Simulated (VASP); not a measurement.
A run of VASP 6.6.1 is set up as follows.

Contents of INCAR:

```
PREC = Accurate
ENCUT = 600
EDIFF = 1E-8
ISMEAR = -1
SIGMA = 0.05
LREAL = F
LASPH = T
NELM = 120
ALGO = Normal
ISIF = 3
LWAVE = F
LCHARG = F
GGA = PS
NBANDS = 16
IBRION = 6
NFREE = 2
POTIM = 0.015
NSW = 1
GGA_COMPAT = F
```

File KPOINTS:

```
Automatic mesh
0
Gamma
  18 18 18
```

File POSCAR:

```
CdO
1.0
    0.0000000000      2.3453789006      2.3453789006
    2.3453789006      0.0000000000      2.3453789006
    2.3453789006      2.3453789006      0.0000000000
Cd O
1 1
Direct
    0.0000000000      0.0000000000      0.0000000000
    0.5000000000      0.5000000000      0.5000000000
```

Potentials or basis: VASP PAW PBE potentials, release 64 (Cd, O).

Launch:

```console
$ cat potpaw_PBE.64/Cd/POTCAR potpaw_PBE.64/O/POTCAR > POTCAR
$ mpirun -np 1 vasp_std > vasp.out
```

Q: What does it give for the elastic constants C11, C12, C44?

A: 228, 114, 46 GPa.

Q: Estimate the Voigt bulk modulus.

A: 152 GPa.

Q: Estimate the highest phonon frequency at Γ, LO-TO splitting left out.

A: 268 cm⁻¹.

Phonon frequencies in cm⁻¹ (negative: imaginary):
```tsv
q point	frequencies
(0.000, 0.000, 0.000)	0 0 0 268 268 268
```

Note on the elastic constants: the cell is under a pressure of 1.4 GPa, the mean of the first three numbers on the first "in kB" line of OUTCAR. With IBRION = 6, VASP's tables follow a convention in which the nine constants of the upper-left block (C11, C12, …, C33) lack the cell's pressure, while stability, moduli and sound speeds follow from the slopes of stress against strain, which include it. So 1.4 GPa was added to those nine, and the others, such as C44, are unchanged. That makes C11 228 GPa in place of 227, and the Voigt bulk modulus 152 GPa in place of 151.

Caveat: the cell is under stress, which shifts elastic constants; the PAW data sets were made with another functional, which shifts forces and pressure a little.

Timing: the PBEsol elastic-constant run behind this (2 atoms in its input) needed 34 min (wall time) on one MPI rank of Intel Xeon 6975P-C (Granite Rapids). The host was shared, so the time is rough.
